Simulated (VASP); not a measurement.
A run of VASP 6.6.1 is set up as follows.

File POSCAR:

```
Cs3RbSe2
1.0
    4.8224010236      0.0000000000      0.0000000000
    0.0000000000      4.8224010236      0.0000000000
    0.0000000000      0.0000000000     12.0224415142
Cs Rb Se
3 1 2
Direct
    0.5000000000      0.5000000000      0.1979044540
    0.5000000000      0.5000000000      0.5000000000
    0.5000000000      0.5000000000      0.8020955460
    0.0000000000      0.0000000000      0.0000000000
    0.0000000000      0.0000000000      0.2736477208
    0.0000000000      0.0000000000      0.7263522792
```

The input INCAR.step1:

```
SYSTEM = Cs3RbSe2
PREC = Accurate
ENCUT = 520
ISMEAR = -1
SIGMA = 0.03
LREAL = .False.
LASPH = .True.
NELM = 80
NBANDS = 33
GGA = PE
ALGO = Normal
EDIFF = 1E-4
LWAVE = .True.
LCHARG = .False.
```

Contents of INCAR.step2:

```
SYSTEM = Cs3RbSe2
PREC = Accurate
ENCUT = 520
EDIFF = 1E-6
ISMEAR = -1
SIGMA = 0.03
LREAL = .False.
LASPH = .True.
NELM = 80
ALGO = Normal
ISIF = 2
LWAVE = .False.
LCHARG = .False.
METAGGA = R2SCAN
LMIXTAU = .True.
LUSE_VDW = .True.
IVDW_NL = 2
BPARAM = 11.95
CPARAM = 0.0093
NBANDS = 33
ISTART = 1
```

File KPOINTS:

```
Automatic mesh
0
Gamma
  6 6 4
  0 0 0
```

Potentials or basis: VASP PAW PBE potentials, release 64 (Cs_sv, Rb_sv, Se).

Run with:

```sh
$ cat potpaw_PBE.64/Cs_sv/POTCAR potpaw_PBE.64/Rb_sv/POTCAR potpaw_PBE.64/Se/POTCAR > POTCAR
$ cp INCAR.step1 INCAR
$ mpirun -np 1 vasp_std > vasp.out
$ cp INCAR.step2 INCAR
$ mpirun -np 1 vasp_std > vasp.out
```

Estimate the pressure.

0.1 GPa.

Estimate the band gap on the k mesh.

zero (filled and empty bands touch).

What does it give for the largest force?

0.023 eV/Å.

Forces on the atoms (eV/Å):
```
Cs   0.000  0.000 -0.011
Cs   0.000  0.000  0.000
Cs   0.000  0.000  0.011
Rb   0.000  0.000  0.000
Se   0.000  0.000  0.023
Se   0.000  0.000 -0.023
```

Caveat: semilocal functionals underestimate gaps, and a narrow one can read as zero; the PAW data sets were made with another functional, which shifts forces and pressure a little; spin-orbit coupling is left out, which moves the levels of the heavy elements.

Cost: the VASP run behind this (6 atoms in its input) took 7.1 min on one MPI rank of Intel Xeon 6975P-C (Granite Rapids). The host was shared with other jobs.
